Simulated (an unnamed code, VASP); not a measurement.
# La in VASP and in the unnamed code

The input INCAR:

```
SYSTEM = La
PREC = Accurate ; ENCUT = 520
EDIFF = 1E-6 ; ISMEAR = -1
SIGMA = 0.1 ; LREAL = .False.
LASPH = .True. ; NELM = 100
ALGO = Normal ; ISIF = 2
LWAVE = .False. ; LCHARG = .False.
GGA = RP ; NBANDS = 30
```

Contents of KPOINTS:

```
Automatic mesh
0
Gamma
  13 13 4
  0 0 0
```

POSCAR

```
La
1.0
    3.7314732179      0.0000000000      0.0000000000
   -1.8657366089      3.2315506002      0.0000000000
    0.0000000000      0.0000000000     11.9884250958
La
4
Direct
    1.0000000000      1.0000000000      1.0000000000
    0.0000000000      0.0000000000      0.5000000000
    0.3333333333      0.6666666667      0.7500000000
    0.6666666667      0.3333333333      0.2500000000
```

Input for the unnamed code:

```yaml
crystal:
  lattice:
    - [3.7314732179, 0.0, 0.0]
    - [-1.8657366089, 3.2315506002, 0.0]
    - [0.0, 0.0, 11.9884250958]
  atoms:
    - { symbol: La, position: [1.0, 1.0, 1.0] }
    - { symbol: La, position: [0.0, 0.0, 0.5] }
    - { symbol: La, position: [0.3333333333, 0.6666666667, 0.75] }
    - { symbol: La, position: [0.6666666667, 0.3333333333, 0.25] }
hamiltonian:
  xc: rpbe
  pseudopotentials:
    kind: paw
    paw:
      La: "pseudopotentials/La.paw"
basis:
  ecutwfc: 420
  fft_grid_basis: typed
kpoints:
  mp_grid: { grid: [13, 13, 4], shift: [0, 0, 0] }
magnetization:
  spin_polarized: false
scf:
  occupations: { method: fermi_dirac, width: 0.1 }
output:
  stress: true
```

Alike in both runs: task single point; functional RPBE; k mesh 13 × 13 × 4; occupations fermi-dirac, width 0.1 eV; no spin polarisation.

```csv
,VASP,unnamed code
version,VASP 6.6.1,unnamed code
potentials or method,"VASP PAW PBE potentials, release 64 (La)","plane waves (420 eV) with PAW, scalar-relativistic"
plane-wave cutoff (eV),520,420
valence electrons in the cell,44,44
```

The unnamed code gave:

* pressure (GPa): 2.1

**Question.** Which values does VASP return?

**Answer.** Pressure (GPa): 2.2.

VASP's potentials were made for PBE, not for RPBE. With one functional, cell and mesh, what is left measures potentials, basis and numerics.

Neither program's run includes spin-orbit coupling.
